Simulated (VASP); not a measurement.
# Na (I4/mmm) in VASP: single point with r2SCAN

Aim: the single point of Na with r2SCAN.

Everything below comes from runs of VASP 6.6.1. Logs are shortened: lines on timing, memory, paths and dates and some standing lists are left out, and cuts for length are marked.

## Step 1: The cell of the first run

It takes space group I4/mmm (No. 139, tetragonal). The conventional cell has a = 4.240 Å, b = 4.240 Å, c = 4.199 Å, α = 90.00°, β = 90.00°, γ = 90.00°. Within 4.8 Å of Na (site symmetry 4/mmm) lie 14 Na at 3.66 to 4.24 Å.

## Step 2: Single point, r2SCAN

The input, POSCAR:

```
Na
1.0
   -2.1198439433      2.1198439433      2.0993340708
    2.1198439433     -2.1198439433      2.0993340708
    2.1198439433      2.1198439433     -2.0993340708
Na
1
Direct
    0.0000000000      0.0000000000      0.0000000000
```

The input, INCAR.step1:

```
PREC     = Accurate       # precision mode
ENCUT    = 520            # plane-wave cutoff, eV
ISMEAR   = 0              # smearing method
SIGMA    = 0.1            # smearing width, eV
LREAL    = False          # projectors in reciprocal space
LASPH    = True           # aspherical terms in the spheres
NELM     = 80             # most SCF steps
NBANDS   = 10             # bands
GGA      = PE             # functional
ALGO     = Normal         # electronic algorithm
EDIFF    = 1E-4           # SCF threshold, eV
LWAVE    = True           # write WAVECAR
LCHARG   = False          # write CHGCAR
```

The input, INCAR.step2:

```
PREC     = Accurate       # precision mode
ENCUT    = 520            # plane-wave cutoff, eV
EDIFF    = 1E-6           # SCF threshold, eV
ISMEAR   = 0              # smearing method
SIGMA    = 0.1            # smearing width, eV
LREAL    = False          # projectors in reciprocal space
LASPH    = True           # aspherical terms in the spheres
NELM     = 80             # most SCF steps
ALGO     = Normal         # electronic algorithm
ISIF     = 2              # what is computed and relaxed
LWAVE    = False          # write WAVECAR
LCHARG   = False          # write CHGCAR
METAGGA  = R2SCAN         # meta-GGA
LMIXTAU  = True         
NBANDS   = 10             # bands
ISTART   = 1
```

The input, KPOINTS:

```
Automatic mesh
0
Gamma
  14 14 14
```

Potentials or basis: VASP PAW PBE potentials, release 64 (Na_pv).

On the command line:

```
$ cat potpaw_PBE.64/Na_pv/POTCAR > POTCAR
$ cp INCAR.step1 INCAR
$ mpirun -np 1 vasp_std > vasp.out
$ cp INCAR.step2 INCAR
$ mpirun -np 1 vasp_std > vasp.out
```

OUTCAR:

```text
PREC = Accurate
   ENCUT = 520
   EDIFF = 1E-6
   ISMEAR = 0
   LREAL = False
   LASPH = True
   NELM = 80
   ISIF = 2
   METAGGA = R2SCAN
   ISTART = 1

 ion  position               nearest neighbor table
   1  0.000  0.000  0.000-

  LATTYP: Found a body centered tetragonal cell.
 ALAT       =     4.2396878866
 C/A-ratio  =     0.9903248196

  Lattice vectors:

 A1 = (  -2.1198439433,   2.1198439433,   2.0993340708)
 A2 = (   2.1198439433,  -2.1198439433,   2.0993340708)
 A3 = (   2.1198439433,   2.1198439433,  -2.0993340708)

Analysis of symmetry for initial positions (statically):
=====================================================================
 Subroutine PRICEL returns:
 Original cell was already a primitive cell.

 Routine SETGRP: Setting up the symmetry group for a
 body centered tetragonal supercell.

 Subroutine GETGRP returns: Found 16 space group operations
 (whereof 16 operations were pure point group operations)
 out of a pool of 16 trial point group operations.

The static configuration has the point symmetry D_4h.

Analysis of symmetry for dynamics (positions and initial velocities):
=====================================================================
 Subroutine PRICEL returns:
 Original cell was already a primitive cell.

 Routine SETGRP: Setting up the symmetry group for a
 body centered tetragonal supercell.

 Subroutine GETGRP returns: Found 16 space group operations
 (whereof 16 operations were pure point group operations)
 out of a pool of 16 trial point group operations.

The dynamic configuration has the point symmetry D_4h.

 Subroutine INISYM returns: Found 16 space group operations
 (whereof 16 operations are pure point group operations),
 and found     1 'primitive' translations

----------------------------------------------------------------------------------------

                                     Primitive cell

  volume of cell :      37.7354

  direct lattice vectors                    reciprocal lattice vectors
    -2.119843943  2.119843943  2.099334071     0.000000000  0.235866419  0.238170764
     2.119843943 -2.119843943  2.099334071     0.235866419  0.000000000  0.238170764
     2.119843943  2.119843943 -2.099334071     0.235866419  0.235866419  0.000000000

  length of vectors
     3.659874346  3.659874346  3.659874346     0.335198867  0.335198867  0.333565489

  position of ions in fractional coordinates (direct lattice)
     0.000000000  0.000000000  0.000000000

  ion indices of the primitive-cell ions
   primitive index   ion index
                 1           1

----------------------------------------------------------------------------------------

 KPOINTS: Automatic mesh

Automatic generation of k-mesh.
 Grid dimensions read from file:
 generate k-points for:   14   14   14

 Generating k-lattice:

  Cartesian coordinates                     Fractional coordinates (reciprocal lattice)
     0.000000000  0.016847601  0.017012197     0.071428571  0.000000000 -0.000000000
     0.016847601  0.000000000  0.017012197     0.000000000  0.071428571 -0.000000000
     0.016847601  0.016847601  0.000000000     0.000000000  0.000000000  0.071428571

  Length of vectors
     0.023942776  0.023942776  0.023826106

  Shift w.r.t. Gamma in fractional coordinates (k-lattice)
     0.000000000  0.000000000  0.000000000

 Subroutine IBZKPT returns following result:
 ===========================================

 Found    244 irreducible k-points:

 Following reciprocal coordinates:
            Coordinates               Weight
  0.000000  0.000000  0.000000      1.000000
  0.071429  0.000000 -0.000000      8.000000
  0.142857  0.000000 -0.000000      8.000000
  0.214286  0.000000 -0.000000      8.000000
  0.285714  0.000000 -0.000000      8.000000
  0.357143  0.000000 -0.000000      8.000000
[... 16 lines left out ...]
  0.214286  0.142857 -0.000000     16.000000
  0.285714  0.142857 -0.000000     16.000000
 [... further k-points ...]
   k-points           NKPTS =    244   k-points in BZ     NKDIM =    244   number of bands    NBANDS=     10
   number of dos      NEDOS =    301   number of ions     NIONS =      1
   total plane-waves  NPLWV =  21952
   dimension x,y,z NGX =    28 NGY =   28 NGZ =   28
   dimension x,y,z NGXF=    56 NGYF=   56 NGZF=   56
   ions per type =               1
   NGX,Y,Z   is equivalent  to a cutoff of  12.72, 12.72, 12.72 a.u.
   NGXF,Y,Z  is equivalent  to a cutoff of  25.44, 25.44, 25.44 a.u.
 SYSTEM =  unknown system
   PREC   = accura    normal or accurate (medium, high low for compatibility)
   ISTART =      1    job   : 0-new  1-cont  2-samecut
   ICHARG =      0    charge: 1-file 2-atom 10-const
   ISPIN  =      1    spin polarized calculation?
   LNONCOLLINEAR =      F non collinear calculations
   LSORBIT =      F    spin-orbit coupling
   LASPH  =      T    aspherical Exc in radial PAW
   ENCUT  =  520.0 eV  38.22 Ry    6.18 a.u.   6.80  6.80  6.80*2*pi/ulx,y,z
   NELM   =     80;   NELMIN=  2; NELMDL=  0     # of ELM steps
   EDIFF  = 0.1E-05   stopping-criterion for ELM
   LREAL  =      F    real-space projection
   EDIFFG = 0.1E-04   stopping-criterion for IOM
   NSW    =      0    number of steps for IOM
   IBRION =     -1    ionic relax: 0-MD 1-quasi-New 2-CG
   NFREE  =      0    steps in history (QN), initial steepest desc. (CG)
   ISIF   =      2    stress and relaxation
   ISYM   =      2    0-nonsym 1-usesym 2-fastsym
   POTIM  = 0.5000    time-step for ionic-motion
   TEBEG  =    0.0;   TEEND  =   0.0 temperature during run
   PSTRESS=    0.0 pullay stress
   NELECT =       7.0000    total number of electrons
   NUPDOWN=      -1.0000    fix difference up-down
   EMIN   =  10.00;   EMAX   =-10.00  energy-range for DOS
   EFERMI =   0.00;   METHOD = LEGACY
   ISMEAR =     0;   SIGMA  =   0.10  broadening in eV -4-tet -1-fermi 0-gaus
   EFERMI_NEDOS =   21; number of points for ismear=-14 and -15
   IALGO  =     38    algorithm
   IMIX   =      4    mixing-type and parameters
     AMIX     =   0.40;   BMIX     =  1.00
     AMIX_MAG =   1.60;   BMIX_MAG =  1.00
  volume/ion in A,a.u.               =      37.74       254.65
  Fermi-wavevector in a.u.,A,eV,Ry     =   0.933665  1.764371 11.860611  0.871730
  Thomas-Fermi vector in A             =   2.060390
   LORBIT       =      0    0 simple, 1 ext, 2 COOP (PROOUT), +10 PAW based schemes
   METAGGA = R2SCAN    functional components
   LHFCALC =     F    Hartree Fock is set to
   AEXX    =    0.0000 exact exchange contribution
   IVDW    =     0    specifies the selected vdW correction
   LEPSILON=     F    determine dielectric tensor
   LRPA    =     F    only Hartree local field effects (RPA)
 non-spin polarized calculation
 Gauss-broadening in eV      SIGMA  =   0.10
  energy-cutoff  :      520.00
  volume of cell :       37.74
 maximum number of plane-waves:      1048
   NGX = 13   NGY = 13   NGZ = 13

 number of electron       7.0000011 magnetization

 Free energy of the ion-electron system (eV)
  ---------------------------------------------------
  ext. energy  EPLUGINS =         0.00000000
  ---------------------------------------------------
  free energy    TOTEN  =        -3.55489968 eV

  energy without entropy =       -3.55197494  energy(sigma->0) =       -3.55343731

 E-fermi :   0.2711     XC(G=0):  -6.8687

 val. band max:        0.2631506827   @ k =   0.2857   0.2143  -0.0000
 cond. band min:       0.2785556021   @ k =  -0.2143  -0.3571   0.1429
 fundamental gap:      0.0154049194
 Fermi energy:         0.2711318028

 k-point     1 :       0.0000    0.0000    0.0000
  band No.  band energies     occupation
      1     -25.7284      2.00000
      2     -25.7284      2.00000
      3     -25.7281      2.00000
      4      -3.1536      2.00000
      5      12.4955      0.00000
      6      12.6519      0.00000
      7      12.6522      0.00000
      8      13.7201      0.00000
      9      13.8811      0.00000
     10      14.3657      0.00000

 k-point     2 :       0.0714    0.0000   -0.0000
  band No.  band energies     occupation
      1     -25.7299      2.00000
      2     -25.7289      2.00000
      3     -25.7284      2.00000
      4      -3.0584      2.00000
      5      11.4796      0.00000
      6      11.9664      0.00000
      7      12.3022      0.00000
      8      13.0229      0.00000
      9      13.2625      0.00000
     10      14.9378      0.00000

 k-point     3 :       0.1429    0.0000   -0.0000
  band No.  band energies     occupation
      1     -25.7347      2.00000
      2     -25.7305      2.00000
      3     -25.7284      2.00000
      4      -2.7738      2.00000
      5       9.5219      0.00000
      6      11.0793      0.00000
      7      11.7373      0.00000
      8      12.1732      0.00000
      9      13.0040      0.00000
     10      15.0188      0.00000

 k-point     4 :       0.2143    0.0000   -0.0000
  band No.  band energies     occupation
      1     -25.7415      2.00000
      2     -25.7328      2.00000
      3     -25.7284      2.00000
      4      -2.3029      2.00000
      5       7.6208      0.00000
      6      10.2900      0.00000
      7      11.1913      0.00000
      8      11.4556      0.00000
      9      12.6156      0.00000
     10      15.2888      0.00000
[... 222 lines left out ...]
 k-point    22 :       0.1429    0.1429   -0.0000
  band No.  band energies     occupation
      1     -25.7445      2.00000
      2     -25.7331      2.00000
      3     -25.7300      2.00000
      4      -2.0187      2.00000
      5       7.4998      0.00000
      6       8.2512      0.00000
      7      10.5770      0.00000
      8      12.3481      0.00000
      9      13.4094      0.00000
     10      15.3597      0.00000

 k-point    23 :       0.2143    0.1429   -0.0000
  band No.  band energies     occupation
      1     -25.7504      2.00000
      2     -25.7359      2.00000
      3     -25.7304      2.00000
      4      -1.3682      2.00000
      5       5.9852      0.00000
      6       7.4219      0.00000
      7      10.0472      0.00000
      8      12.1128      0.00000
      9      13.6305      0.00000
     10      15.0648      0.00000

 k-point    24 :       0.2857    0.1429   -0.0000
  band No.  band energies     occupation
      1     -25.7554      2.00000
      2     -25.7388      2.00000
      3     -25.7306      2.00000
      4      -0.5451      2.00000
      5       4.4217      0.00000
      6       6.9376      0.00000
      7       9.6585      0.00000
      8      11.7948      0.00000
      9      13.9725      0.00000
     10      14.9645      0.00000

 [... further k-points ...]

------------------------ aborting loop because EDIFF is reached ----------------------------------------

  FORCE on cell =-STRESS in cart. coord.  units (eV):
  Direction    XX          YY          ZZ          XY          YZ          ZX
  --------------------------------------------------------------------------------------
  -------------------------------------------------------------------------------------
  Total        0.0187509      0.0187509      0.0193352      0.0000000     -0.0000000      0.0000000
  in kB        0.7961277      0.7961277      0.8209380      0.0000000     -0.0000000      0.0000000
  external PRESSURE =       0.8043978 kB  Pullay stress =       0.0000000 kB

 VOLUME and BASIS-vectors are now :
 -----------------------------------------------------------------------------
  energy-cutoff  :      520.00
  volume of cell :       37.74
      direct lattice vectors                 reciprocal lattice vectors
    -2.119843943  2.119843943  2.099334071     0.000000000  0.235866419  0.238170764
     2.119843943 -2.119843943  2.099334071     0.235866419  0.000000000  0.238170764
     2.119843943  2.119843943 -2.099334071     0.235866419  0.235866419  0.000000000

 POSITION                                       TOTAL-FORCE (eV/Angst)
 -----------------------------------------------------------------------------------
      0.00000      0.00000      0.00000         0.000000      0.000000     -0.000000
 -----------------------------------------------------------------------------------
    total drift:                               -0.000000     -0.000000     -0.000000

  FREE ENERGIE OF THE ION-ELECTRON SYSTEM (eV)
  ---------------------------------------------------
  free  energy   TOTEN  =        -3.5548996834 eV

  energy  without entropy=       -3.5519749389  energy(sigma->0) =       -3.55343731
```

Run time: 1.8 min. Hardware: 1 thread of Intel Xeon 6975P-C (Granite Rapids), shared host; peak memory 0.21 GiB.

What came out:

```yaml
Free_energy: -3.5549 eV
Pressure: 0.1 GPa
```

Levels at points of the mesh, in eV from the Fermi level:
| k point | band 1 | band 2 | band 3 | band 4 | band 5 | band 6 | band 7 | band 8 |
| --- | --- | --- | --- | --- | --- | --- | --- | --- |
| (0.00, 0.00, 0.00) | -26.00 | -26.00 | -26.00 | -3.42 | 12.22 | 12.38 | 12.38 | 13.45 |
| (0.50, 0.00, 0.00) | -26.03 | -26.01 | -26.00 | 0.76 | 1.45 | 8.57 | 9.88 | 9.90 |
| (0.50, 0.50, 0.00) | -26.03 | -26.01 | -26.00 | 0.72 | 1.41 | 8.70 | 10.02 | 10.04 |
| (0.50, 0.50, 0.50) | -26.02 | -26.02 | -26.02 | 4.66 | 4.74 | 5.20 | 5.20 | 5.39 |

Caveat: the PAW data sets were made with another functional, which shifts forces and pressure a little.
